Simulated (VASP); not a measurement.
# CaSiH6 (Fm-3m) in VASP: settings compared, part 2 of 2

VASP 6.6.1. Earlier steps stand in the parts before.

### Step 3. Single point, r2SCAN+rVV10

This run uses another cell than the first one, of 13.06 Å³/atom.

File POSCAR:

```
CaSiH6
1.0
    0.0000000000      3.7378899566      3.7378899566
    3.7378899566      0.0000000000      3.7378899566
    3.7378899566      3.7378899566      0.0000000000
Ca Si H
1 1 6
Direct
    0.5000000000      0.5000000000      0.5000000000
    0.0000000000      0.0000000000      0.0000000000
    0.7892230203      0.2107769797      0.2107769797
    0.2107769797      0.7892230203      0.7892230203
    0.2107769797      0.7892230203      0.2107769797
    0.7892230203      0.2107769797      0.7892230203
    0.2107769797      0.2107769797      0.7892230203
    0.7892230203      0.7892230203      0.2107769797
```

File INCAR.step1:

```
ALGO = Normal ; EDIFF = 1E-4
ENCUT = 520 ; GGA = PE
ISMEAR = -1 ; LASPH = True
LCHARG = False ; LREAL = False
LWAVE = True ; NBANDS = 20
NELM = 100 ; PREC = Accurate
SIGMA = 0.03
```

File INCAR.step2:

```
ALGO = Normal ; BPARAM = 11.95
CPARAM = 0.0093 ; EDIFF = 1E-6
ENCUT = 520 ; ISIF = 2
ISMEAR = -1 ; ISTART = 1
IVDW_NL = 2 ; LASPH = True
LCHARG = False ; LMIXTAU = True
LREAL = False ; LUSE_VDW = True
LWAVE = False ; METAGGA = R2SCAN
NBANDS = 20 ; NELM = 100
PREC = Accurate ; SIGMA = 0.03
```

File KPOINTS:

```
k-points
0
Gamma
  6 6 6
```

Potentials or basis: VASP PAW PBE potentials, release 64 (Ca_sv, Si, H).

The run is started by

```console
cat potpaw_PBE.64/Ca_sv/POTCAR potpaw_PBE.64/Si/POTCAR potpaw_PBE.64/H/POTCAR > POTCAR
cp INCAR.step1 INCAR
mpirun -np 1 vasp_std > vasp.out
cp INCAR.step2 INCAR
mpirun -np 1 vasp_std > vasp.out
```

OUTCAR:

```text
BPARAM = 11.95
   EDIFF = 1E-6
   ENCUT = 520
   ISIF = 2
   ISMEAR = -1
   ISTART = 1
   IVDW_NL = 2
   LASPH = True
   LREAL = False
   METAGGA = R2SCAN
   NELM = 100
   PREC = Accurate

 ion  position               nearest neighbor table
   1  0.500  0.500  0.500-
   2  0.000  0.000  0.000-   3 1.58   4 1.58   5 1.58   6 1.58   7 1.58   8 1.58
   3  0.789  0.211  0.211-   2 1.58
   4  0.211  0.789  0.789-   2 1.58
   5  0.211  0.789  0.211-   2 1.58
   6  0.789  0.211  0.789-   2 1.58
   7  0.211  0.211  0.789-   2 1.58
   8  0.789  0.789  0.211-   2 1.58

  LATTYP: Found a face centered cubic cell.
 ALAT       =     7.4757799132

  Lattice vectors:

 A1 = (   0.0000000000,   3.7378899566,   3.7378899566)
 A2 = (   3.7378899566,   0.0000000000,   3.7378899566)
 A3 = (   3.7378899566,   3.7378899566,   0.0000000000)

Analysis of symmetry for initial positions (statically):
=====================================================================
 Subroutine PRICEL returns:
 Original cell was already a primitive cell.

 Routine SETGRP: Setting up the symmetry group for a
 face centered cubic supercell.

 Subroutine GETGRP returns: Found 48 space group operations
 (whereof 48 operations were pure point group operations)
 out of a pool of 48 trial point group operations.

The static configuration has the point symmetry O_h .

Analysis of symmetry for dynamics (positions and initial velocities):
=====================================================================
 Subroutine PRICEL returns:
 Original cell was already a primitive cell.

 Routine SETGRP: Setting up the symmetry group for a
 face centered cubic supercell.

 Subroutine GETGRP returns: Found 48 space group operations
 (whereof 48 operations were pure point group operations)
 out of a pool of 48 trial point group operations.

The dynamic configuration has the point symmetry O_h .

 Subroutine INISYM returns: Found 48 space group operations
 (whereof 48 operations are pure point group operations),
 and found     1 'primitive' translations

----------------------------------------------------------------------------------------

                                     Primitive cell

  volume of cell :     104.4503

  direct lattice vectors                    reciprocal lattice vectors
     0.000000000  3.737889957  3.737889957    -0.133765308  0.133765308  0.133765308
     3.737889957  0.000000000  3.737889957     0.133765308 -0.133765308  0.133765308
     3.737889957  3.737889957  0.000000000     0.133765308  0.133765308 -0.133765308

  length of vectors
     5.286174671  5.286174671  5.286174671     0.231688309  0.231688309  0.231688309

  position of ions in fractional coordinates (direct lattice)
     0.500000000  0.500000000  0.500000000
     0.000000000  0.000000000  0.000000000
     0.789223020  0.210776980  0.210776980
     0.210776980  0.789223020  0.789223020
     0.210776980  0.789223020  0.210776980
     0.789223020  0.210776980  0.789223020
     0.210776980  0.210776980  0.789223020
     0.789223020  0.789223020  0.210776980

[... 38 lines left out ...]
            Coordinates               Weight
  0.000000  0.000000  0.000000      1.000000
  0.166667  0.000000  0.000000      8.000000
  0.333333  0.000000  0.000000      8.000000
  0.500000  0.000000  0.000000      4.000000
  0.166667  0.166667  0.000000      6.000000
  0.333333  0.166667  0.000000     24.000000
[... 8 lines left out ...]
 -0.333333  0.333333  0.166667     24.000000
 -0.333333  0.500000  0.166667     12.000000
   k-points           NKPTS =     16   k-points in BZ     NKDIM =     16   number of bands    NBANDS=     20
   number of dos      NEDOS =    301   number of ions     NIONS =      8
   total plane-waves  NPLWV =  64000
   dimension x,y,z NGX =    40 NGY =   40 NGZ =   40
   dimension x,y,z NGXF=    80 NGYF=   80 NGZF=   80
   ions per type =               1   1   6
   NGX,Y,Z   is equivalent  to a cutoff of  12.58, 12.58, 12.58 a.u.
   NGXF,Y,Z  is equivalent  to a cutoff of  25.16, 25.16, 25.16 a.u.
 SYSTEM =  unknown system
   PREC   = accura    normal or accurate (medium, high low for compatibility)
   ISTART =      1    job   : 0-new  1-cont  2-samecut
   ICHARG =      0    charge: 1-file 2-atom 10-const
   ISPIN  =      1    spin polarized calculation?
   LNONCOLLINEAR =      F non collinear calculations
   LSORBIT =      F    spin-orbit coupling
   LASPH  =      T    aspherical Exc in radial PAW
   ENCUT  =  520.0 eV  38.22 Ry    6.18 a.u.   9.83  9.83  9.83*2*pi/ulx,y,z
   NELM   =    100;   NELMIN=  2; NELMDL=  0     # of ELM steps
   EDIFF  = 0.1E-05   stopping-criterion for ELM
   LREAL  =      F    real-space projection
   EDIFFG = 0.1E-04   stopping-criterion for IOM
   NSW    =      0    number of steps for IOM
   IBRION =     -1    ionic relax: 0-MD 1-quasi-New 2-CG
   NFREE  =      0    steps in history (QN), initial steepest desc. (CG)
   ISIF   =      2    stress and relaxation
   ISYM   =      2    0-nonsym 1-usesym 2-fastsym
   POTIM  = 0.5000    time-step for ionic-motion
   TEBEG  =    0.0;   TEEND  =   0.0 temperature during run
   PSTRESS=    0.0 pullay stress
   NELECT =      20.0000    total number of electrons
   NUPDOWN=      -1.0000    fix difference up-down
   EMIN   =  10.00;   EMAX   =-10.00  energy-range for DOS
   EFERMI =   0.00;   METHOD = LEGACY
   ISMEAR =    -1;   SIGMA  =   0.03  broadening in eV -4-tet -1-fermi 0-gaus
   EFERMI_NEDOS =   21; number of points for ismear=-14 and -15
   IALGO  =     38    algorithm
   IMIX   =      4    mixing-type and parameters
     AMIX     =   0.40;   BMIX     =  1.00
     AMIX_MAG =   1.60;   BMIX_MAG =  1.00
  volume/ion in A,a.u.               =      13.06        88.11
  Fermi-wavevector in a.u.,A,eV,Ry     =   0.943586  1.783120 12.114018  0.890355
  Thomas-Fermi vector in A             =   2.071308
   LORBIT       =      0    0 simple, 1 ext, 2 COOP (PROOUT), +10 PAW based schemes
   METAGGA = R2SCAN    functional components
   LHFCALC =     F    Hartree Fock is set to
   AEXX    =    0.0000 exact exchange contribution
   IVDW_NL    =     2    kernel type
   BPARAM     =11.9500
   IVDW    =     0    specifies the selected vdW correction
   LEPSILON=     F    determine dielectric tensor
   LRPA    =     F    only Hartree local field effects (RPA)
 non-spin polarized calculation
  energy-cutoff  :      520.00
  volume of cell :      104.45
 maximum number of plane-waves:      2824
   NGX = 19   NGY = 19   NGZ = 19

 number of electron      19.9999995 magnetization

 Free energy of the ion-electron system (eV)
  ---------------------------------------------------
  ext. energy  EPLUGINS =         0.00000000
  ---------------------------------------------------
  free energy    TOTEN  =       -36.89265165 eV

  energy without entropy =      -36.89265165  energy(sigma->0) =      -36.89265165

 E-fermi :  -0.4731     XC(G=0):  -7.6101

 val. band max:       -1.1517285294   @ k =  -0.3333   0.1667   0.0000
 cond. band min:       1.6671471434   @ k =   0.0000   0.0000   0.0000
 fundamental gap:      2.8188756729
 Fermi energy:        -0.4730504286

 k-point     1 :       0.0000    0.0000    0.0000
  band No.  band energies     occupation
      1     -42.1787      2.00000
      2     -22.3249      2.00000
      3     -22.3249      2.00000
      4     -22.3248      2.00000
      5      -9.9045      2.00000
      6      -4.1863      2.00000
[... 357 lines left out ...]
     19       8.6163      0.00000
     20       8.7114      0.00000

------------------------ aborting loop because EDIFF is reached ----------------------------------------

  FORCE on cell =-STRESS in cart. coord.  units (eV):
  Direction    XX          YY          ZZ          XY          YZ          ZX
  --------------------------------------------------------------------------------------
  -------------------------------------------------------------------------------------
  Total       -0.0502503     -0.0502503     -0.0502503      0.0000000      0.0000000      0.0000000
  in kB       -0.7707971     -0.7707971     -0.7707971      0.0000000      0.0000000      0.0000000
  external PRESSURE =      -0.7707971 kB  Pullay stress =       0.0000000 kB

 VOLUME and BASIS-vectors are now :
 -----------------------------------------------------------------------------
  energy-cutoff  :      520.00
  volume of cell :      104.45
      direct lattice vectors                 reciprocal lattice vectors
     0.000000000  3.737889957  3.737889957    -0.133765308  0.133765308  0.133765308
     3.737889957  0.000000000  3.737889957     0.133765308 -0.133765308  0.133765308
     3.737889957  3.737889957  0.000000000     0.133765308  0.133765308 -0.133765308

 POSITION                                       TOTAL-FORCE (eV/Angst)
 -----------------------------------------------------------------------------------
      3.73789      3.73789      3.73789         0.000000      0.000000      0.000000
      0.00000      0.00000      0.00000        -0.000000      0.000000     -0.000000
      1.57572      3.73789      3.73789        -0.024334      0.000000      0.000000
      5.90006      3.73789      3.73789         0.024334      0.000000      0.000000
      3.73789      1.57572      3.73789         0.000000     -0.024334      0.000000
      3.73789      5.90006      3.73789         0.000000      0.024334      0.000000
      3.73789      3.73789      1.57572         0.000000      0.000000     -0.024334
      3.73789      3.73789      5.90006         0.000000      0.000000      0.024334
 -----------------------------------------------------------------------------------
    total drift:                               -0.000000     -0.000000      0.000000

  FREE ENERGIE OF THE ION-ELECTRON SYSTEM (eV)
  ---------------------------------------------------
  free  energy   TOTEN  =       -36.8926516484 eV

  energy  without entropy=      -36.8926516483  energy(sigma->0) =      -36.89265165
```

It took 1.9 min on 1 thread of Intel Xeon 6975P-C (Granite Rapids), shared host; peak memory 0.5 GiB.

Results:

| Quantity | Value |
| --- | --- |
| Free energy | -36.8927 eV |
| Pressure | -0.1 GPa |
| Largest force | 0.024 eV/Å |
| Band gap on the k mesh | 2.82 eV (least direct gap 3.37 eV) |

Forces on the atoms (eV/Å):
```
Ca   0.000  0.000  0.000
Si   0.000  0.000  0.000
H   -0.024  0.000  0.000
H    0.024  0.000  0.000
H    0.000 -0.024  0.000
H    0.000  0.024  0.000
H    0.000  0.000 -0.024
H    0.000  0.000  0.024
```

Caveat: the PAW data sets were made with another functional, which shifts forces and pressure a little. A k mesh can miss the band edges.
